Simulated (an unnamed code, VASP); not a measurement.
HgTe in VASP and in the unnamed code

File POSCAR:

```
HgTe
1.0
    0.0000000000      3.1800000000      3.1800000000
    3.1800000000      0.0000000000      3.1800000000
    3.1800000000      3.1800000000      0.0000000000
Hg Te
1 1
Direct
    0.0000000000      0.0000000000      0.0000000000
    0.5000000000      0.5000000000      0.5000000000
```

INCAR.step1

```
ALGO = Normal ; EDIFF = 1E-4
ENCUT = 600 ; GGA = PE
ISMEAR = -1 ; LASPH = T
LCHARG = F ; LREAL = F
LWAVE = T ; NELM = 60
PREC = Accurate ; SIGMA = 0.1
```

Contents of INCAR.step2:

```
ALGO = Normal ; EDIFF = 1E-7
EDIFFG = -0.01 ; ENCUT = 600
IBRION = 2 ; ISIF = 3
ISMEAR = -1 ; ISTART = 1
LASPH = T ; LCHARG = F
LMIXTAU = T ; LREAL = F
LWAVE = F ; METAGGA = R2SCAN
NELM = 60 ; NSW = 80
PREC = Accurate ; SIGMA = 0.1
```

The input KPOINTS:

```
k-points
0
Gamma
  9 9 9
```

Input for the unnamed code:

```yaml
crystal:
  lattice:
    - [0.0, 3.18, 3.18]
    - [3.18, 0.0, 3.18]
    - [3.18, 3.18, 0.0]
  atoms:
    - { symbol: Hg, position: [0.0, 0.0, 0.0] }
    - { symbol: Te, position: [0.5, 0.5, 0.5] }
  symmetry: { tolerance: 0.0003 }
hamiltonian:
  xc: r2scan
  pseudopotentials: { kind: paw, paw: { folder: soft_1 } }
basis:
  ecutwfc: 500
magnetization:
  spin_polarized: false
scf:
  occupations: { method: fermi_dirac, width: 0.1 }
kpoints:
  mp_grid: { grid: [9, 9, 9], shift: [0, 0, 0] }
output:
  forces: true
  stress: true
  eigenvalues: true
relax:
  max_steps: 60
  cell: {}
```

Alike in both runs: task relaxation of cell and atoms; functional r2SCAN; k mesh 9 × 9 × 9; occupations fermi-dirac, width 0.1 eV; no spin polarisation.

|  | VASP | unnamed code |
| --- | --- | --- |
| version | VASP 6.6.1 | unnamed code |
| potentials or method | VASP PAW PBE potentials, release 64 (Hg, Te) | PAW plane waves |
| plane-wave cutoff (eV) | 600 | 500 |
| valence electrons in the cell | 18 | 36 |

```tsv
	VASP	unnamed code	unnamed code less VASP
gap on the k mesh at the Fermi level, each at its own relaxed structure (eV)	none	none	-
relaxed volume (Å³/atom)	28.37	28.30	-0.075
relaxed length of the cell vector where the two differ most in proportion (Å)	4.313	4.310	-0.0038
```

VASP's potentials were made for PBE, not for r2SCAN. A gap of «none» marks a metal or a gap that the smearing closes. VASP's potentials hold 18 valence electrons a cell and the unnamed code's 36, so a difference there can come from the potentials and not from the codes.

Neither program's run includes spin-orbit coupling.

How long it took:

|  | VASP | unnamed code |
| --- | --- | --- |
| wall time | not given | 22 s |
| run on | 1 core | 2 threads |
| processor | Intel Xeon 6975P-C (Granite Rapids) | Arm Neoverse V1 |
| launch command | `mpirun -np 1 vasp_std > vasp.out` | `dft run input.yaml --threads 2 --pin off --max-ram 5632MiB --backend cpu --events-out ev --progress --plain --runs-dir out` |

Each time is that of a single run on a shared host, so it is rough. The unnamed code's time covers its whole relaxation, of 5 steps. The unnamed code was a development build. These times show the scale of the cost.
